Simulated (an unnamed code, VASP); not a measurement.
## One calculation of MgS, two programs

File POSCAR:

```
MgS
1.0
    0.0000000000      2.6015177399      2.6015177399
    2.6015177399      0.0000000000      2.6015177399
    2.6015177399      2.6015177399      0.0000000000
Mg S
1 1
Direct
    0.0000000000      0.0000000000      0.0000000000
    0.5000000000      0.5000000000      0.5000000000
```

INCAR.step1

```
SYSTEM = MgS
ALGO     = Normal         ! electronic algorithm
EDIFF    = 1E-5           ! SCF threshold, eV
ENCUT    = 520            ! plane-wave cutoff, eV
GGA      = PE             ! functional
ISIF     = 2              ! what is computed and relaxed
ISMEAR   = 0              ! smearing method
LASPH    = .True.         ! aspherical terms in the spheres
LREAL    = .False.        ! projectors in reciprocal space
LWAVE    = .True.         ! write WAVECAR
NBANDS   = 11             ! bands
NELM     = 80             ! most SCF steps
PREC     = Accurate       ! precision mode
SIGMA    = 0.01           ! smearing width, eV
```

File INCAR.step2:

```
SYSTEM = MgS
AEXX     = 0.1            ! exact-exchange fraction
ALGO     = Normal         ! electronic algorithm
EDIFF    = 1E-6           ! SCF threshold, eV
ENCUT    = 520            ! plane-wave cutoff, eV
ISIF     = 2              ! what is computed and relaxed
ISMEAR   = 0              ! smearing method
ISTART   = 1            
LASPH    = .True.         ! aspherical terms in the spheres
LCHARG   = .True.         ! write CHGCAR
LELF     = .True.         ! ELF
LHFCALC  = .True.         ! exact exchange
LMIXTAU  = .True.       
LREAL    = .False.        ! projectors in reciprocal space
LVHAR    = .True.       
LWAVE    = .False.        ! write WAVECAR
METAGGA  = R2SCAN         ! meta-GGA
NBANDS   = 11             ! bands
NELM     = 80             ! most SCF steps
PREC     = Accurate       ! precision mode
PRECFOCK = Normal       
SIGMA    = 0.01           ! smearing width, eV
```

KPOINTS

```
k-points
0
Gamma
  6 6 6
  0 0 0
```

Input for the unnamed code:

```yaml
crystal:
  lattice:
    - [0.0, 2.6015177399, 2.6015177399]
    - [2.6015177399, 0.0, 2.6015177399]
    - [2.6015177399, 2.6015177399, 0.0]
  atoms:
    - { symbol: Mg, position: [0.0, 0.0, 0.0] }
    - { symbol: S, position: [0.5, 0.5, 0.5] }
kpoints:
  mp_grid: { grid: [6, 6, 6] }
  band_path:
    path:
      - [0.0, 0.0, 0.0]
      - [0.5, 0.0, 0.5]
      - [0.625, 0.25, 0.625]
      - [0.375, 0.375, 0.75]
      - [0.5, 0.5, 0.5]
      - [0.5, 0.25, 0.75]
      - [0.0, 0.5, 0.5]
    npoints: 1
hamiltonian:
  xc: r2scanh
scf:
  occupations: { method: fixed }
  n_extra_bands: 4
output:
  forces: true
  stress: true
  eigenvalues: true
```

Alike in both runs: task single point; functional r2SCANh; k mesh 6 × 6 × 6; no spin polarisation.

```csv
,VASP,unnamed code
version,VASP 6.6.1,unnamed code
potentials or method,"VASP PAW PBE potentials, release 64 (Mg, S)","plane waves, PAW"
plane-wave cutoff (eV),520,500
occupations,"gaussian, width 0.01 eV",fixed
valence electrons in the cell,8,16
```

```tsv
	VASP	unnamed code	unnamed code less VASP
gap on the k mesh at the Fermi level (eV)	4.02	4.06	+0.036
pressure (GPa)	-0.8	-0.3	+0.47
```

VASP's potentials were made for PBE, not for r2SCANh. VASP's potentials hold 8 valence electrons a cell and the unnamed code's 16, so a difference there can come from the potentials and not from the codes. The unnamed code's warnings: stress exchange threshold loose, stress scf threshold loose.

Cost of the runs:

|  | unnamed code | VASP |
| --- | --- | --- |
| wall time | 110 s | not given |
| run on | 2 threads | 1 core |
| processor | not recorded | Intel Xeon Platinum 8375C (Ice Lake) |
| launch command | `dft run input.yaml --threads 2 --pin off --max-ram 2211MiB --backend cpu --events-out ev --progress --plain --runs-dir out` | `mpirun -np 1 vasp_std > vasp.out` |

Each run was timed once on a shared host, so it is rough. A run may also have computed things that aren't shown. The unnamed code was a development build.
